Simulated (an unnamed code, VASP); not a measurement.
## Sb in VASP and in the unnamed code

The input POSCAR:

```
Sb
1.0
    2.9650574789      0.0000000000      0.0000000000
   -1.4825287395      2.5678151005      0.0000000000
    0.0000000000      0.0000000000      4.5874090111
Sb
2
Direct
    0.3333333333      0.6666666667      0.2500000000
    0.6666666667      0.3333333333      0.7500000000
```

INCAR.step1

```
SYSTEM = Sb
ALGO = Normal
EDIFF = 1E-4
ENCUT = 600
GGA = PE
ISMEAR = 0
LASPH = .True.
LCHARG = .False.
LREAL = .False.
LWAVE = .True.
NELM = 60
PREC = Accurate
SIGMA = 0.1
```

INCAR.step2

```
SYSTEM = Sb
ALGO = Normal
EDIFF = 1E-6
EDIFFG = -0.05
ENCUT = 600
IBRION = 2
ISIF = 3
ISMEAR = 0
ISTART = 1
LASPH = .True.
LCHARG = .False.
LMIXTAU = .True.
LREAL = .False.
LWAVE = .False.
METAGGA = R2SCAN
NELM = 60
NSW = 80
PREC = Accurate
SIGMA = 0.1
```

File KPOINTS:

```
k-points
0
Gamma
  6 6 4
  0 0 0
```

Input for the unnamed code:

```yaml
crystal:
  lattice:
    - [2.9650574789, 0.0, 0.0]
    - [-1.4825287395, 2.5678151005, 0.0]
    - [0.0, 0.0, 4.5874090111]
  atoms:
    - { symbol: Sb, position: [0.3333333333, 0.6666666667, 0.25] }
    - { symbol: Sb, position: [0.6666666667, 0.3333333333, 0.75] }
basis:
  ecutwfc: 500
kpoints:
  mp_grid: { grid: [6, 6, 4] }
hamiltonian:
  xc: r2scan
scf:
  occupations: { method: gaussian, width: 0.1 }
output:
  forces: true
  stress: true
  eigenvalues: true
relax:
  adjacent_minimum: "off"
  f_tol: 0.05
  max_steps: 60
  cell: { stress_tol: 0.5 }
```

Alike in both runs: task relaxation of cell and atoms; functional r2SCAN; k mesh 6 × 6 × 4; occupations gaussian, width 0.1 eV; no spin polarisation.

```csv
,VASP,unnamed code
version,VASP 6.6.1,unnamed code
potentials or method,"VASP PAW PBE potentials, release 64 (Sb), cutoff 600 eV","scalar-relativistic, plane waves, PAW"
valence electrons in the cell,10,30
```

|  | VASP | unnamed code | unnamed code less VASP |
| --- | --- | --- | --- |
| gap on the k mesh at the Fermi level, each at its own relaxed structure (eV) | none | none | - |
| relaxed volume (Å³/atom) | 26.95 | 27.06 | +0.107 |
| relaxed cell length with the largest relative difference (Å) | 3.328 | 3.335 | +0.0077 |

VASP's potentials were made for PBE, not for r2SCAN. A gap of «none» marks a metal or a gap that the smearing closes. VASP's potentials hold 10 valence electrons a cell and the unnamed code's 30, so a difference there can come from the potentials and not from the codes.

The k mesh is coarse, so the values compare programs but aren't converged. Spin-orbit coupling is off throughout. Noted on VASP's run: the volume moved by over 15 %.

Time and hardware:

- unnamed code: 23 s of wall time on 1 thread of an Arm Neoverse V1, started by `dft run input.yaml --threads 1 --pin off --max-ram 2560MiB --backend cpu --events-out ev --progress --plain --runs-dir out`.

Each run was timed once on a shared host, so it is rough. The unnamed code's time covers its whole relaxation, of 8 steps. The unnamed code was a development build.
